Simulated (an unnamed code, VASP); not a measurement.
One calculation of TiInP, two programs

```
CELL_PARAMETERS angstrom
4.14463 0.00000 0.00000
-2.07231 3.58935 0.00000
0.00000 0.00000 4.03343
ATOMIC_POSITIONS crystal
Ti 0.66667 0.33333 0.50000
In 0.00000 0.00000 0.00000
P 0.33333 0.66667 0.50000
```

Change from the starting cell: species swapped into the BaAlSi type (P-6m2, No. 187).

Alike in both runs: task relaxation of cell and atoms; functional PBE; k mesh 12 × 12 × 12; occupations gaussian, width 0.1 eV; no spin polarisation.

|  | VASP | unnamed code |
| --- | --- | --- |
| version | VASP 6.6.1 | unnamed code |
| potentials or method | VASP PAW PBE potentials, release 64 (Ti_sv, In_d, P) | scalar-relativistic, plane waves, PAW |
| plane-wave cutoff (eV) | 600 | 420 |
| valence electrons in the cell | 30 | 30 |

|  | VASP | unnamed code | unnamed code less VASP |
| --- | --- | --- | --- |
| gap on the k mesh at the Fermi level, each at its own relaxed structure (eV) | none | none | - |
| relaxed volume (Å³/atom) | 19.97 | 19.97 | -0.005 |
| relaxed length of the cell vector where the two differ most in proportion (Å) | 4.028 | 4.026 | -0.0012 |

A gap of «none» marks a metal or a gap that the smearing closes.

Run times:

|  | VASP | unnamed code |
| --- | --- | --- |
| wall time | not given | 42 s |
| run on | 1 core | 1 thread |
| processor | virtual AMD Turin | Arm Neoverse V2 |
| launch command | `mpirun -np 1 vasp_std > vasp.out` | `dft run input.yaml --threads 1 --pin off --max-ram 2048MiB --backend cpu --events-out ev --progress --plain --runs-dir out` |

Each time is that of a single run on a shared host, so it is rough. The unnamed code's time covers its whole relaxation, of 3 steps. The unnamed code was a development build. These times show the scale of the cost.
